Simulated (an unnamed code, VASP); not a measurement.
# Ni2Cl in VASP and in the unnamed code

```
CELL_PARAMETERS angstrom
0.00000 3.67823 3.67823
3.67823 0.00000 3.67823
3.67823 3.67823 0.00000
ATOMIC_POSITIONS crystal
Ni 0.12500 0.12500 0.12500
Ni 0.62500 0.12500 0.12500
Ni 0.12500 0.12500 0.62500
Ni 0.12500 0.62500 0.12500
Cl 0.50000 0.50000 0.50000
Cl 0.75000 0.75000 0.75000
```

Change from the starting cell: species swapped into the TmNi2 type (Fd-3m, No. 227).

Alike in both runs: task relaxation of cell and atoms; functional PBE; k mesh 4 × 4 × 4; occupations gaussian, width 0.1 eV; collinear spin.

```csv
,VASP,unnamed code
version,VASP 6.6.1,unnamed code
potentials or method,"VASP PAW PBE potentials, release 64 (Ni, Cl)","scalar-relativistic, plane waves, PAW"
plane-wave cutoff (eV),600,420
valence electrons in the cell,54,86
```

```tsv
	VASP	unnamed code	unnamed code less VASP
gap on the k mesh at the Fermi level, each at its own relaxed structure (eV)	none	none	-
net moment per atom (μB)	0.52	0.57	+0.051
size of the moment on the site where the two differ most (μB)	0.77	0.84	+0.072
relaxed volume (Å³/atom)	14.56	14.56	+0.005
relaxed length of the cell vector where the two differ most in proportion (Å)	4.980	4.981	+0.0006
```

Site moments also hang on the region over which each program counts them. A gap of «none» marks a metal or a gap that the smearing closes. VASP's potentials hold 54 valence electrons a cell and the unnamed code's 86, so a difference there can come from the potentials and not from the codes.

The k mesh is coarse, so the values compare programs but aren't converged.

Cost of the runs:

- unnamed code: 36 s of wall time on 1 thread of an Arm Neoverse V2, started by `dft run input.yaml --threads 1 --pin off --max-ram 2560MiB --backend cpu --events-out ev --progress --plain --runs-dir out`.

Each run was timed once on a shared host, so it is rough. The unnamed code's time covers its whole relaxation, of 5 steps. The unnamed code was a development build.
